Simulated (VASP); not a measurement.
Set up this calculation in VASP 6.6.1, as the native input.

```yaml
Task: single point
Functional: PBEsol
Potentials_or_basis: VASP PAW PBE potentials, release 64 (H)
Cutoff: 520 eV
k_mesh: 1 × 1 × 1
Occupations: gaussian, width 0.01 eV
Spin: no spin polarisation
Dipole_correction: no
Further_INCAR_settings: ALGO = Normal; EDIFF = 1e-06; NBANDS = 8
```

The structure of H2 lies in POSCAR:

```
H
1.0
   12.0000000000      0.0000000000      0.0000000000
    0.0000000000     12.5000000000      0.0000000000
    0.0000000000      0.0000000000     13.0000000000
H
2
Direct
    0.4500000000      0.4700000000      0.4708188283
    0.4500000000      0.4700000000      0.5291811717
```

The input as run:

INCAR

```
ALGO = Normal ; EDIFF = 1E-6
ENCUT = 520 ; GGA = PS
ISIF = 2 ; ISMEAR = 0
LASPH = True ; LCHARG = True
LELF = True ; LREAL = False
LVHAR = True ; LWAVE = False
NBANDS = 8 ; NELM = 80
PREC = Accurate ; SIGMA = 0.01
```

KPOINTS

```
k-points
0
Gamma
  1 1 1
```

Potentials or basis: VASP PAW PBE potentials, release 64 (H).

Run with:

```console
$ cat potpaw_PBE.64/H/POTCAR > POTCAR
$ mpirun -np 1 vasp_gam > vasp.out
```

It gave:

```yaml
Largest_force: 0.011 eV/Å
Gap_between_the_frontier_levels: 10.03 eV
```

Caveat: the PAW data sets were made with another functional, which shifts forces and pressure a little.

Wall time 88 s on 1 thread of Intel(R) Xeon(R) 6975P-C (Granite Rapids), with other jobs on the host, peak memory 1.2 GiB.
